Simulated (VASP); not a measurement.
# W2N3 (Cm) in VASP: single point with PBE

Aim: the single point of W2N3 with PBE.

Program: VASP 6.6.1. These are calculated values, not measurements. Logs are shortened: lines on timing, memory, paths and dates and some standing lists are left out, and cuts for length are marked.

### 1 The cell of the first run

Symmetry: Cm, No. 8, monoclinic system. Conventional cell: a = 5.003 Å, b = 8.612 Å, c = 5.353 Å, α = 90.00°, β = 108.35°, γ = 90.00°. Within 3.0 Å of W (site symmetry 1) lie 6 N at 2.09 to 2.13 Å and 7 W at 2.86 to 2.99 Å. Within 3.0 Å of W (site symmetry m) lie 6 N at 2.07 to 2.09 Å and 8 W at 2.73 to 2.93 Å. W (site symmetry m) has 6 N at 1.98 to 2.11 Å within 2.6 Å. N (site symmetry m) has 4 W at 1.98 to 2.11 Å and 1 N at 2.56 Å within 2.6 Å. Within 2.7 Å of N (site symmetry 1) lie 4 W at 2.01 to 2.13 Å and 1 N at 2.56 Å. N (site symmetry 1) has 4 W at 2.09 to 2.11 Å and 3 N at 2.56 to 2.77 Å within 2.8 Å. N (site symmetry m) has 4 W at 2.09 to 2.11 Å and 3 N at 2.56 to 2.77 Å within 2.8 Å.

### 2 Single point, PBE

INCAR reads:

```
SYSTEM = W2N3
PREC = Accurate
ENCUT = 600
EDIFF = 1E-6
ISMEAR = 0
SIGMA = 0.1
LREAL = .FALSE.
LASPH = .TRUE.
NELM = 120
ALGO = Normal
ISIF = 2
LWAVE = .FALSE.
LCHARG = .TRUE.
GGA = PE
LELF = .TRUE.
LVHAR = .TRUE.
NBANDS = 54
GGA_COMPAT = .FALSE.
```

KPOINTS reads:

```
Automatic mesh
0
Gamma
  6 6 6
  0.5 0.5 0.5
```

POSCAR reads:

```
W2N3
1.0
    2.5016804927     -4.3058397411      0.0000000000
    2.5016804927      4.3058397411      0.0000000000
   -1.6846897359      0.0000000000      5.0804825965
W N
4 6
Direct
    0.0063762900      0.6693099000      0.0090724000
    0.3225142000      0.3225142000      0.9842851500
    0.6693099000      0.0063762900      0.0090724000
    0.5081610000      0.5081610000      0.5213912300
    0.9061862100      0.9061862100      0.7498649500
    0.2550140300      0.5880159800      0.7471312300
    0.5880159800      0.2550140300      0.7471312300
    0.4195625400      0.7358704200      0.2505613500
    0.0963264300      0.0963264300      0.2529286900
    0.7358704200      0.4195625400      0.2505613500
```

Potentials or basis: VASP PAW PBE potentials, release 64 (W_sv, N).

Command:

```bash
$ cat potpaw_PBE.64/W_sv/POTCAR potpaw_PBE.64/N/POTCAR > POTCAR
$ mpirun -np 1 vasp_std > vasp.out
```

OUTCAR:

```text
SYSTEM = W2N3
   PREC = Accurate
   ENCUT = 600
   EDIFF = 1E-6
   ISMEAR = 0
   LREAL = .FALSE.
   LASPH = .TRUE.
   NELM = 120
   ISIF = 2
   GGA = PE

 ion  position               nearest neighbor table
   1  0.006  0.669  0.009-   8 2.09   9 2.10  10 2.11   5 2.11   7 2.11   6 2.13   2 2.86   2 2.86
                             3 2.87   3 2.87   3 2.90   2 2.93   4 2.99
   2  0.323  0.323  0.984-   5 2.07   6 2.08   7 2.08   8 2.09  10 2.09   9 2.09   4 2.73   1 2.86
                             3 2.86   1 2.86   3 2.86   4 2.91   1 2.93   3 2.93
   3  0.669  0.006  0.009-  10 2.09   9 2.10   8 2.11   5 2.11   6 2.11   7 2.13   2 2.86   2 2.86
                             1 2.87   1 2.87   1 2.90   2 2.93   4 2.99
   4  0.508  0.508  0.521-   5 1.98   6 2.01   7 2.01   8 2.10  10 2.10   9 2.11   2 2.73   2 2.91
                             3 2.99   1 2.99
   5  0.906  0.906  0.750-   4 1.98   2 2.07   3 2.11   1 2.11
   6  0.255  0.588  0.747-   4 2.01   2 2.08   3 2.11   1 2.13
   7  0.588  0.255  0.747-   4 2.01   2 2.08   1 2.11   3 2.13
   8  0.420  0.736  0.251-   1 2.09   2 2.09   4 2.10   3 2.11
   9  0.096  0.096  0.253-   2 2.09   1 2.10   3 2.10   4 2.11
  10  0.736  0.420  0.251-   3 2.09   2 2.09   4 2.10   1 2.11

  LATTYP: Found a base centered monoclinic cell.
 ALAT       =     5.0033609854
 B/A-ratio  =     1.7211789250
 C/A-ratio  =     1.0697851284
 COS(beta)  =    -0.3147469540

  Lattice vectors:

 A1 = (   2.5016804927,  -4.3058397411,   0.0000000000)
 A2 = (   2.5016804927,   4.3058397411,   0.0000000000)
 A3 = (  -1.6846897359,   0.0000000000,   5.0804825965)

Analysis of symmetry for initial positions (statically):
=====================================================================
 Subroutine PRICEL returns:
 Original cell was already a primitive cell.

 Routine SETGRP: Setting up the symmetry group for a
 base centered monoclinic supercell.

 Subroutine GETGRP returns: Found  2 space group operations
 (whereof  2 operations were pure point group operations)
 out of a pool of  4 trial point group operations.

The static configuration has the point symmetry C_1h.

Analysis of symmetry for dynamics (positions and initial velocities):
=====================================================================
 Subroutine PRICEL returns:
 Original cell was already a primitive cell.

 Routine SETGRP: Setting up the symmetry group for a
 base centered monoclinic supercell.

[... 122 lines left out ...]
   EDIFFG = 0.1E-04   stopping-criterion for IOM
   NSW    =      0    number of steps for IOM
   IBRION =     -1    ionic relax: 0-MD 1-quasi-New 2-CG
   NFREE  =      0    steps in history (QN), initial steepest desc. (CG)
   ISIF   =      2    stress and relaxation
   ISYM   =      2    0-nonsym 1-usesym 2-fastsym
   POTIM  = 0.5000    time-step for ionic-motion
   TEBEG  =    0.0;   TEEND  =   0.0 temperature during run
   PSTRESS=    0.0 pullay stress
   NELECT =      86.0000    total number of electrons
   NUPDOWN=      -1.0000    fix difference up-down
   EMIN   =  10.00;   EMAX   =-10.00  energy-range for DOS
   EFERMI =   0.00;   METHOD = LEGACY
   ISMEAR =     0;   SIGMA  =   0.10  broadening in eV -4-tet -1-fermi 0-gaus
   EFERMI_NEDOS =   21; number of points for ismear=-14 and -15
   IALGO  =     38    algorithm
   IMIX   =      4    mixing-type and parameters
     AMIX     =   0.40;   BMIX     =  1.00
     AMIX_MAG =   1.60;   BMIX_MAG =  1.00
  volume/ion in A,a.u.               =      10.95        73.86
  Fermi-wavevector in a.u.,A,eV,Ry     =   1.510658  2.854729 31.049678  2.282087
  Thomas-Fermi vector in A             =   2.620818
   LORBIT       =      0    0 simple, 1 ext, 2 COOP (PROOUT), +10 PAW based schemes
   GGA     = PE    functional components
   LHFCALC =     F    Hartree Fock is set to
   AEXX    =    0.0000 exact exchange contribution
   IVDW    =     0    specifies the selected vdW correction
   LEPSILON=     F    determine dielectric tensor
   LRPA    =     F    only Hartree local field effects (RPA)
 non-spin polarized calculation
 Gauss-broadening in eV      SIGMA  =   0.10
  energy-cutoff  :      600.00
  volume of cell :      109.45
 maximum number of plane-waves:      3673
   NGX = 19   NGY = 19   NGZ = 21

 number of electron      86.0000003 magnetization

 Free energy of the ion-electron system (eV)
  ---------------------------------------------------
  ext. energy  EPLUGINS =         0.00000000
  ---------------------------------------------------
  free energy    TOTEN  =      -106.31848967 eV

  energy without entropy =     -106.31652185  energy(sigma->0) =     -106.31750576

 E-fermi :   9.0738     XC(G=0): -12.5610

 val. band max:        9.0363405351   @ k =  -0.0833   0.0833   0.4167
 cond. band min:       9.1190170191   @ k =  -0.4167   0.4167   0.0833
 fundamental gap:      0.0826764840
 Fermi energy:         9.0738444579

 k-point     1 :       0.0833    0.0833    0.0833
  band No.  band energies     occupation
      1     -67.0471      2.00000
      2     -66.0222      2.00000
      3     -65.9669      2.00000
      4     -65.9063      2.00000
      5     -31.5142      2.00000
      6     -31.2004      2.00000
[... 1357 lines left out ...]
     53      12.9215      0.00000
     54      13.1829      0.00000

 [... further k-points ...]
[... 5 lines left out ...]
  --------------------------------------------------------------------------------------
  -------------------------------------------------------------------------------------
  Total        3.1401696      3.1649750      2.9953321      0.0000000      0.0000000      0.0459025
  in kB       45.9662438     46.3293490     43.8460919      0.0000000      0.0000000      0.6719267
  external PRESSURE =      45.3805616 kB  Pullay stress =       0.0000000 kB

 VOLUME and BASIS-vectors are now :
 -----------------------------------------------------------------------------
  energy-cutoff  :      600.00
  volume of cell :      109.45
      direct lattice vectors                 reciprocal lattice vectors
     2.501680493 -4.305839741  0.000000000     0.199865651 -0.116121368  0.066275517
     2.501680493  4.305839741  0.000000000     0.199865651  0.116121368  0.066275517
    -1.684689736  0.000000000  5.080482596     0.000000000  0.000000000  0.196831695

 POSITION                                       TOTAL-FORCE (eV/Angst)
 -----------------------------------------------------------------------------------
      1.67507      2.85449      0.04609        -0.004719     -0.002690     -0.084769
     -0.04456      0.00000      5.00064         0.018762      0.000000     -0.158432
      1.67507     -2.85449      0.04609        -0.004719      0.002690     -0.084769
      1.66413      0.00000      2.64892        -0.034214      0.000000      0.085013
      3.27069      0.00000      3.80968         0.215874      0.000000     -0.030771
      0.85031      1.43385      3.79579        -0.102235      0.247946     -0.027414
      0.85031     -1.43385      3.79579        -0.102235     -0.247946     -0.027414
      2.46841      1.36197      1.27297         0.045525      0.053396      0.110399
      0.05585      0.00000      1.28500        -0.077564      0.000000      0.107758
      2.46841     -1.36197      1.27297         0.045525     -0.053396      0.110399
 -----------------------------------------------------------------------------------
    total drift:                               -0.000056      0.000000      0.000609

  FREE ENERGIE OF THE ION-ELECTRON SYSTEM (eV)
  ---------------------------------------------------
  free  energy   TOTEN  =      -106.3184896699 eV

  energy  without entropy=     -106.3165218512  energy(sigma->0) =     -106.31750576
```

Run time: 18 min. Hardware: 1 thread of Intel Xeon 8259CL, shared host; peak memory 0.49 GiB.

Results:

- Free energy: -106.3185 eV
- Pressure: 4.5 GPa
- Largest force: 0.270 eV/Å
- Band gap on the k mesh: 0.08 eV (least direct gap 0.51 eV)

Forces in eV/Å, atoms in the order of the input:
```
W   -0.005 -0.003 -0.085
W    0.019  0.000 -0.158
W   -0.005  0.003 -0.085
W   -0.034  0.000  0.085
N    0.216  0.000 -0.031
N   -0.102  0.248 -0.027
N   -0.102 -0.248 -0.027
N    0.046  0.053  0.110
N   -0.078  0.000  0.108
N    0.046 -0.053  0.110
```

Levels at points of the mesh, in eV from the valence-band top:
```tsv
k point	band 40	band 41	band 42	band 43	band 44	band 45	band 46	band 47
(0.08, 0.08, 0.08)	-2.29	-1.53	-1.24	-0.72	0.76	0.78	1.70	1.99
```

Caveat: the cell stands under pressure; spin-orbit coupling is left out, which moves the levels of the heavy elements; a shifted mesh leaves out Γ, where band edges can lie.
